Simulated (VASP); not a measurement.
# PbSe in VASP: a series of runs

The runs below take PbSe through single point, with PBE, r2SCAN.

Program: VASP 6.6.1. These are calculated values, not measurements. Logs are shortened: lines on timing, memory, paths and dates and some standing lists are left out, and cuts for length are marked.

### Step 1. The cell of the first run

The cell holds a slab with vacuum, 4 atoms: a = 4.444 Å, b = 4.444 Å, c = 12.481 Å, α = 100.23°, β = 100.23°, γ = 90.13°.

### Step 2. Single point, PBE

The input, INCAR:

```
SYSTEM = PbSe
ALGO = Normal ; EDIFF = 1E-7
ENCUT = 520 ; GGA = PE
ISIF = 2 ; ISMEAR = -1
LASPH = .TRUE. ; LCHARG = .FALSE.
LREAL = .FALSE. ; LWAVE = .FALSE.
NBANDS = 28 ; NELM = 100
PREC = Accurate ; SIGMA = 0.05
```

The input, KPOINTS:

```
k-points
0
G
  6 6 3
  0 0 0
```

The input, POSCAR:

```
PbSe
1.0
    4.4441284934      0.0000000000      0.0000000000
   -0.0103793110      4.4441163729      0.0000000000
   -2.2168745911     -2.2220581865     12.0802768063
Pb Se
2 2
Direct
    0.8068400000      0.8073040000      0.6184430000
    0.1854540000      0.1998100000      0.3823760000
    0.2873320000      0.3231460000      0.6231940000
    0.6842660000      0.6998950000      0.3779650000
```

Potentials or basis: VASP PAW PBE potentials, release 64 (Pb_d, Se).

On the command line:

```sh
$ cat potpaw_PBE.64/Pb_d/POTCAR potpaw_PBE.64/Se/POTCAR > POTCAR
$ mpirun -np 1 vasp_std > vasp.out
```

OUTCAR:

```text
SYSTEM = PbSe
   EDIFF = 1E-7
   ENCUT = 520
   GGA = PE
   ISIF = 2
   ISMEAR = -1
   LASPH = .TRUE.
   LREAL = .FALSE.
   NELM = 100
   PREC = Accurate

 ion  position               nearest neighbor table
   1  0.807  0.807  0.618-   4 2.91   3 3.04   3 3.11   3 3.17   3 3.26
   2  0.185  0.200  0.382-   3 2.91   4 3.13   4 3.14   4 3.15   4 3.15
   3  0.287  0.323  0.623-   2 2.91   1 3.04   1 3.11   1 3.17   1 3.26
   4  0.684  0.700  0.378-   1 2.91   2 3.13   2 3.14   2 3.15   2 3.15

  LATTYP: Found a face centered orthorhombic cell.
 ALAT       =     6.2776032169
 B/A-ratio  =     1.0023382447
 C/A-ratio  =     3.8486907786

  Lattice vectors:

 A1 = (  -2.2272539021,   2.2220581864,  12.0802768063)
 A2 = (   2.2168745913,   2.2220581864,  12.0802768063)
 A3 = (  -0.0103793110,   4.4441163729,   0.0000000000)

Analysis of symmetry for initial positions (statically):
=====================================================================
 Subroutine PRICEL returns:
 Original cell was already a primitive cell.

 Routine SETGRP: Setting up the symmetry group for a
 face centered orthorhombic supercell.

 Subroutine GETGRP returns: Found  1 space group operations
 (whereof  1 operations were pure point group operations)
 out of a pool of  8 trial point group operations.

The static configuration has the point symmetry C_1 .

Analysis of symmetry for dynamics (positions and initial velocities):
=====================================================================
 Subroutine PRICEL returns:
 Original cell was already a primitive cell.

 Routine SETGRP: Setting up the symmetry group for a
 face centered orthorhombic supercell.

 Subroutine GETGRP returns: Found  1 space group operations
 (whereof  1 operations were pure point group operations)
 out of a pool of  8 trial point group operations.

The dynamic configuration has the point symmetry C_1 .

 Subroutine INISYM returns: Found  1 space group operations
 (whereof  1 operations are pure point group operations),
 and found     1 'primitive' translations

----------------------------------------------------------------------------------------

                                     Primitive cell

  volume of cell :     238.5882

  direct lattice vectors                    reciprocal lattice vectors
     4.444128493  0.000000000  0.000000000     0.225015996  0.000525529  0.041389780
    -0.010379311  4.444116373  0.000000000     0.000000000  0.225016610  0.041389780
    -2.216874591 -2.222058186 12.080276806     0.000000000  0.000000000  0.082779560

  length of vectors
     4.444128493  4.444128493 12.481392681     0.228791583  0.228791583  0.082779560

  position of ions in fractional coordinates (direct lattice)
     0.806840000  0.807304000  0.618443000
     0.185454000  0.199810000  0.382376000
     0.287332000  0.323146000  0.623194000
     0.684266000  0.699895000  0.377965000

  ion indices of the primitive-cell ions
   primitive index   ion index
                 1           1
                 2           2
                 3           3
                 4           4

----------------------------------------------------------------------------------------

 KPOINTS: k-points

Automatic generation of k-mesh.
 Grid dimensions read from file:
 generate k-points for:    6    6    3

 Generating k-lattice:

  Cartesian coordinates                     Fractional coordinates (reciprocal lattice)
     0.037502666  0.000087588  0.006898297     0.166666667  0.000000000  0.000000000
     0.000000000  0.037502768  0.006898297     0.000000000  0.166666667  0.000000000
     0.000000000  0.000000000  0.027593187     0.000000000  0.000000000  0.333333333

  Length of vectors
     0.038131931  0.038131931  0.027593187

  Shift w.r.t. Gamma in fractional coordinates (k-lattice)
     0.000000000  0.000000000  0.000000000

 -----------------------------------------------------------------------------
|                                                                             |
|           W    W    AA    RRRRR   N    N  II  N    N   GGGG   !!!           |
|           W    W   A  A   R    R  NN   N  II  NN   N  G    G  !!!           |
|           W    W  A    A  R    R  N N  N  II  N N  N  G       !!!           |
|           W WW W  AAAAAA  RRRRR   N  N N  II  N  N N  G  GGG   !            |
|           WW  WW  A    A  R   R   N   NN  II  N   NN  G    G                |
|           W    W  A    A  R    R  N    N  II  N    N   GGGG   !!!           |
|                                                                             |
|     Your reciprocal lattice and k-lattice belong to different lattice       |
|     classes:                                                                |
|                                                                             |
|        The reciprocal lattice is body-centered orthorhombic,                |
|        whereas your k-lattice is base-centered monoclinic.                  |
|                                                                             |
|     Results are often still useful ...                                      |
|                                                                             |
 -----------------------------------------------------------------------------

 WARNING: IBZKPT: internal override: KBLOWUP is changed to .FALSE.
      ... skipping the blow-up phase ...

 Subroutine IBZKPT returns following result:
 ===========================================

 Found     56 irreducible k-points:

 Following reciprocal coordinates:
            Coordinates               Weight
  0.000000  0.000000  0.000000      1.000000
  0.166667  0.000000  0.000000      2.000000
  0.333333  0.000000  0.000000      2.000000
  0.500000  0.000000  0.000000      1.000000
  0.000000  0.166667  0.000000      2.000000
  0.166667  0.166667  0.000000      2.000000
[... 16 lines left out ...]
  0.333333  0.000000  0.333333      2.000000
  0.500000  0.000000  0.333333      2.000000
 [... further k-points ...]
   k-points           NKPTS =     56   k-points in BZ     NKDIM =     56   number of bands    NBANDS=     28
   number of dos      NEDOS =    301   number of ions     NIONS =      4
   total plane-waves  NPLWV = 124416
   dimension x,y,z NGX =    36 NGY =   36 NGZ =   96
[... 26 lines left out ...]
   NUPDOWN=      -1.0000    fix difference up-down
   EMIN   =  10.00;   EMAX   =-10.00  energy-range for DOS
   EFERMI =   0.00;   METHOD = LEGACY
   ISMEAR =    -1;   SIGMA  =   0.05  broadening in eV -4-tet -1-fermi 0-gaus
   EFERMI_NEDOS =   21; number of points for ismear=-14 and -15
   IALGO  =     38    algorithm
   IMIX   =      4    mixing-type and parameters
     AMIX     =   0.40;   BMIX     =  1.00
     AMIX_MAG =   1.60;   BMIX_MAG =  1.00
  volume/ion in A,a.u.               =      59.65       402.52
  Fermi-wavevector in a.u.,A,eV,Ry     =   0.902704  1.705863 11.087032  0.814874
  Thomas-Fermi vector in A             =   2.025940
   LORBIT       =      0    0 simple, 1 ext, 2 COOP (PROOUT), +10 PAW based schemes
   GGA     = PE    functional components
   LHFCALC =     F    Hartree Fock is set to
   AEXX    =    0.0000 exact exchange contribution
   IVDW    =     0    specifies the selected vdW correction
   LEPSILON=     F    determine dielectric tensor
   LRPA    =     F    only Hartree local field effects (RPA)
 non-spin polarized calculation
  energy-cutoff  :      520.00
  volume of cell :      238.59
 maximum number of plane-waves:      6469
 NGX is ok and might be reduce to    36

 number of electron      39.9999999 magnetization

 Free energy of the ion-electron system (eV)
  ---------------------------------------------------
  ext. energy  EPLUGINS =         0.00000000
  ---------------------------------------------------
  free energy    TOTEN  =       -16.07102204 eV

  energy without entropy =      -16.07102199  energy(sigma->0) =      -16.07102201

 E-fermi :   0.4597     XC(G=0):  -5.5438

 val. band max:       -0.3325713863   @ k =   0.0000   0.5000   0.0000
 cond. band min:       1.2269566825   @ k =   0.0000   0.5000   0.0000
 fundamental gap:      1.5595280688
 Fermi energy:         0.4597352541

 k-point     1 :       0.0000    0.0000    0.0000
  band No.  band energies     occupation
      1     -16.7224      2.00000
      2     -16.6552      2.00000
      3     -16.6456      2.00000
      4     -16.6424      2.00000
      5     -16.6421      2.00000
      6     -16.6340      2.00000
[... 20 lines left out ...]
     27       5.1663      0.00000
     28       5.2182      0.00000

 k-point     2 :       0.1667    0.0000    0.0000
  band No.  band energies     occupation
      1     -16.7129      2.00000
      2     -16.6513      2.00000
      3     -16.6456      2.00000
      4     -16.6434      2.00000
      5     -16.6422      2.00000
      6     -16.6383      2.00000
[... 20 lines left out ...]
     27       4.4639      0.00000
     28       5.5252      0.00000

 k-point     3 :       0.3333    0.0000    0.0000
  band No.  band energies     occupation
      1     -16.6920      2.00000
      2     -16.6521      2.00000
      3     -16.6499      2.00000
      4     -16.6453      2.00000
      5     -16.6430      2.00000
      6     -16.6375      2.00000
[... 20 lines left out ...]
     27       4.6546      0.00000
     28       6.2552      0.00000

 k-point     4 :       0.5000    0.0000    0.0000
  band No.  band energies     occupation
      1     -16.6780      2.00000
      2     -16.6581      2.00000
      3     -16.6541      2.00000
      4     -16.6465      2.00000
      5     -16.6442      2.00000
      6     -16.6341      2.00000
[... 20 lines left out ...]
     27       5.4551      0.00000
     28       5.8221      0.00000

 k-point     5 :       0.0000    0.1667    0.0000
  band No.  band energies     occupation
      1     -16.7129      2.00000
      2     -16.6509      2.00000
      3     -16.6459      2.00000
      4     -16.6437      2.00000
      5     -16.6420      2.00000
      6     -16.6385      2.00000
[... 20 lines left out ...]
     27       4.4552      0.00000
     28       5.5255      0.00000

 k-point     6 :       0.1667    0.1667    0.0000
  band No.  band energies     occupation
      1     -16.7062      2.00000
      2     -16.6503      2.00000
      3     -16.6478      2.00000
      4     -16.6440      2.00000
      5     -16.6422      2.00000
      6     -16.6387      2.00000
[... 463 lines left out ...]
      5     -16.6421      2.00000
      6     -16.6341      2.00000
[... 20 lines left out ...]
     27       5.1659      0.00000
     28       5.2181      0.00000

 k-point    22 :       0.1667    0.0000    0.3333
  band No.  band energies     occupation
      1     -16.7129      2.00000
      2     -16.6513      2.00000
      3     -16.6456      2.00000
      4     -16.6434      2.00000
      5     -16.6422      2.00000
      6     -16.6383      2.00000
[... 20 lines left out ...]
     27       4.5897      0.00000
     28       5.3104      0.00000

 k-point    23 :       0.3333    0.0000    0.3333
  band No.  band energies     occupation
      1     -16.6920      2.00000
      2     -16.6521      2.00000
      3     -16.6499      2.00000
      4     -16.6453      2.00000
      5     -16.6430      2.00000
      6     -16.6375      2.00000
[... 20 lines left out ...]
     27       5.0637      0.00000
     28       5.6945      0.00000

 k-point    24 :       0.5000    0.0000    0.3333
  band No.  band energies     occupation
      1     -16.6780      2.00000
      2     -16.6581      2.00000
      3     -16.6541      2.00000
      4     -16.6465      2.00000
      5     -16.6442      2.00000
      6     -16.6341      2.00000
[... 20 lines left out ...]
     27       5.4311      0.00000
     28       5.9688      0.00000

 [... further k-points ...]

------------------------ aborting loop because EDIFF is reached ----------------------------------------

  FORCE on cell =-STRESS in cart. coord.  units (eV):
  Direction    XX          YY          ZZ          XY          YZ          ZX
  --------------------------------------------------------------------------------------
  -------------------------------------------------------------------------------------
  Total       -1.0001821     -1.0099505     -1.7152363      0.0149331      0.0390458      0.1987907
  in kB       -6.7164651     -6.7820623    -11.5182269      0.1002792      0.2622018      1.3349278
  external PRESSURE =      -8.3389181 kB  Pullay stress =       0.0000000 kB

 VOLUME and BASIS-vectors are now :
 -----------------------------------------------------------------------------
  energy-cutoff  :      520.00
  volume of cell :      238.59
      direct lattice vectors                 reciprocal lattice vectors
     4.444128493  0.000000000  0.000000000     0.225015996  0.000525529  0.041389780
    -0.010379311  4.444116373  0.000000000     0.000000000  0.225016610  0.041389780
    -2.216874591 -2.222058186 12.080276806     0.000000000  0.000000000  0.082779560

 POSITION                                       TOTAL-FORCE (eV/Angst)
 -----------------------------------------------------------------------------------
      2.20631      2.21354      7.47096        -0.004076      0.015951     -0.311246
     -0.02557      0.03832      4.61921        -0.000909     -0.013064      0.333454
     -0.10796      0.05133      7.52836         0.071165     -0.002251     -0.269486
      2.19580      2.27055      4.56592        -0.066180     -0.000636      0.247278
 -----------------------------------------------------------------------------------
    total drift:                               -0.000029     -0.000145     -0.000164

  FREE ENERGIE OF THE ION-ELECTRON SYSTEM (eV)
  ---------------------------------------------------
  free  energy   TOTEN  =       -16.0710220390 eV

  energy  without entropy=      -16.0710219861  energy(sigma->0) =      -16.07102201
```

Wall time 11 min (1 thread of Intel Xeon 8259CL, shared host); peak memory 0.56 GiB.

What came out:

```
Free energy            : -16.0710 eV
Largest force          : 0.334 eV/Å
Band gap on the k mesh : 1.56 eV
```

Forces in eV/Å, atoms in the order of the input:
```
Pb  -0.004  0.016 -0.311
Pb  -0.001 -0.013  0.333
Se   0.071 -0.002 -0.269
Se  -0.066 -0.001  0.247
```

Caveat: there is no dipole correction, which matters where the two faces differ; spin-orbit coupling is left out, which moves the levels of the heavy elements.

### Step 3. Single point, PBE

This run uses another cell than the first one.

The input, INCAR:

```
ALGO     = Normal         # electronic algorithm
EDIFF    = 1E-6           # SCF threshold, eV
ENCUT    = 520            # plane-wave cutoff, eV
GGA      = PE             # functional
ISIF     = 2              # what is computed and relaxed
ISMEAR   = -1             # smearing method
LASPH    = True           # aspherical terms in the spheres
LCHARG   = False          # write CHGCAR
LREAL    = False          # projectors in reciprocal space
LWAVE    = False          # write WAVECAR
NBANDS   = 28             # bands
NELM     = 60             # most SCF steps
PREC     = Accurate       # precision mode
SIGMA    = 0.05           # smearing width, eV
```

The input, KPOINTS:

```
k-points
0
Gamma
  6 6 3
```

The input, POSCAR:

```
PbSe
1.0
    4.4729872793      0.0000000000      0.0000000000
   -0.0104467110      4.4729750800      0.0000000000
   -2.2312702840     -2.2364875401     12.1587223602
Pb Se
2 2
Direct
    0.8068400000      0.8073040000      0.6184430000
    0.1854540000      0.1998100000      0.3823760000
    0.2873320000      0.3231460000      0.6231940000
    0.6842660000      0.6998950000      0.3779650000
```

Potentials or basis: VASP PAW PBE potentials, release 64 (Pb_d, Se).

On the command line:

```sh
$ cat potpaw_PBE.64/Pb_d/POTCAR potpaw_PBE.64/Se/POTCAR > POTCAR
$ mpirun -np 1 vasp_std > vasp.out
```

It took 11 min on 1 thread of Intel Xeon 8259CL, shared host; peak memory 0.55 GiB.

Results (log left out):

| Item | Value |
| --- | --- |
| Free energy | -16.0420 eV |
| Largest force | 0.417 eV/Å |
| Band gap on the k mesh | 1.56 eV |

Forces in eV/Å, atoms in the order of the input:
```
Pb   0.015  0.005 -0.395
Pb  -0.005 -0.014  0.417
Se   0.052  0.009 -0.338
Se  -0.063 -0.001  0.317
```

Levels at points of the mesh, in eV from the valence-band top:
```csv
k point,band 16,band 17,band 18,band 19,band 20,band 21,band 22,band 23,band 24,band 25
"(0.00, 0.00, 0.00)",-2.04,-2.03,-1.17,-1.15,-0.34,2.13,3.93,4.62,4.70,4.86
"(0.50, 0.00, 0.00)",-1.41,-0.77,-0.65,-0.04,-0.02,1.57,1.60,2.47,2.63,2.89
"(0.00, 0.50, 0.00)",-1.46,-0.74,-0.69,-0.04,0.00,1.56,1.61,2.53,2.58,2.93
"(0.50, 0.50, 0.00)",-3.54,-2.46,-2.45,-1.18,-1.16,3.48,3.51,5.21,5.23,5.40
```

Caveat: there is no dipole correction, which matters where the two faces differ; spin-orbit coupling is left out, which moves the levels of the heavy elements.

### Step 4. Single point, r2SCAN

This run uses another cell than the first one.

The input, POSCAR:

```
PbSe
1.0
    4.3852589327      0.0000000000      0.0000000000
   -0.0102418205      4.3852469728      0.0000000000
   -2.1875085560     -2.1926234864     11.9202542980
Pb Se
2 2
Direct
    0.8068400000      0.8073040000      0.6184430000
    0.1854540000      0.1998100000      0.3823760000
    0.2873320000      0.3231460000      0.6231940000
    0.6842660000      0.6998950000      0.3779650000
```

The input, INCAR.step1:

```
SYSTEM = PbSe
ALGO = Normal
EDIFF = 1E-4
ENCUT = 520
GGA = PE
ISMEAR = -1
LASPH = .True.
LCHARG = .False.
LREAL = .False.
LWAVE = .True.
NBANDS = 28
NELM = 100
PREC = Accurate
SIGMA = 0.05
```

The input, INCAR.step2:

```
SYSTEM = PbSe
ALGO = Normal
EDIFF = 1E-7
ENCUT = 520
ISIF = 2
ISMEAR = -1
ISTART = 1
LASPH = .True.
LCHARG = .False.
LMIXTAU = .True.
LREAL = .False.
LWAVE = .False.
METAGGA = R2SCAN
NBANDS = 28
NELM = 100
PREC = Accurate
SIGMA = 0.05
```

The input, KPOINTS:

```
k-points
0
Gamma
  6 6 3
  0 0 0
```

On the command line:

```sh
$ cat potpaw_PBE.64/Pb_d/POTCAR potpaw_PBE.64/Se/POTCAR > POTCAR
$ cp INCAR.step1 INCAR
$ mpirun -np 1 vasp_std > vasp.out
$ cp INCAR.step2 INCAR
$ mpirun -np 1 vasp_std > vasp.out
```

Wall time 62 min (1 thread of Intel Xeon 8259CL, shared host); peak memory 0.57 GiB.

It converged, with:

```
Free energy            : -143.4568 eV
Largest force          : 0.312 eV/Å
Band gap on the k mesh : 1.87 eV
```

Forces in eV/Å, atoms in the order of the input:
```
Pb  -0.020  0.027 -0.213
Pb   0.000 -0.014  0.239
Se   0.091 -0.011 -0.298
Se  -0.072 -0.002  0.273
```

Levels at points of the mesh, in eV from the valence-band top:
| k point | band 16 | band 17 | band 18 | band 19 | band 20 | band 21 | band 22 | band 23 | band 24 | band 25 |
| --- | --- | --- | --- | --- | --- | --- | --- | --- | --- | --- |
| (0.00, 0.00, 0.00) | -2.44 | -2.42 | -1.47 | -1.46 | -0.53 | 2.36 | 4.35 | 4.93 | 5.23 | 5.40 |
| (0.50, 0.00, 0.00) | -1.74 | -1.03 | -0.91 | -0.03 | -0.02 | 1.88 | 1.91 | 2.71 | 2.89 | 3.14 |
| (0.00, 0.50, 0.00) | -1.79 | -1.00 | -0.94 | -0.04 | 0.00 | 1.87 | 1.92 | 2.78 | 2.84 | 3.19 |
| (0.50, 0.50, 0.00) | -4.05 | -2.87 | -2.86 | -1.46 | -1.45 | 3.85 | 3.89 | 5.55 | 5.58 | 5.99 |

Caveat: there is no dipole correction, which matters where the two faces differ; the PAW data sets were made with another functional, which shifts forces and pressure a little; spin-orbit coupling is left out, which moves the levels of the heavy elements.

### Step 5. Overview

| level | cell | gap on the mesh (eV) | largest force (eV/Å) |
| --- | --- | --- | --- |
| PBE | a = 4.444, b = 4.444, c = 12.481 Å, angles 100.2, 100.2, 90.1°, 4 atoms | 1.56 | 0.33 |
| PBE | a = 4.473, b = 4.473, c = 12.562 Å, angles 100.2, 100.2, 90.1°, 4 atoms | 1.56 | 0.42 |
| r2SCAN | a = 4.385, b = 4.385, c = 12.316 Å, angles 100.2, 100.2, 90.1°, 4 atoms | 1.87 | 0.31 |

Alike in all rows: task single point; potentials or basis VASP PAW PBE potentials, release 64 (Pb_d, Se); no spin polarisation; k mesh 6 × 6 × 3; cutoff (eV) 520; smearing fermi-dirac 0.05 eV.

Caveats: there is no dipole correction, which matters where the two faces differ; spin-orbit coupling is left out, which moves the levels of the heavy elements; the PAW data sets were made with another functional, which shifts forces and pressure a little (at least some runs).

Total energies depend on the potentials used, so only differences within one code and one set of settings carry meaning.
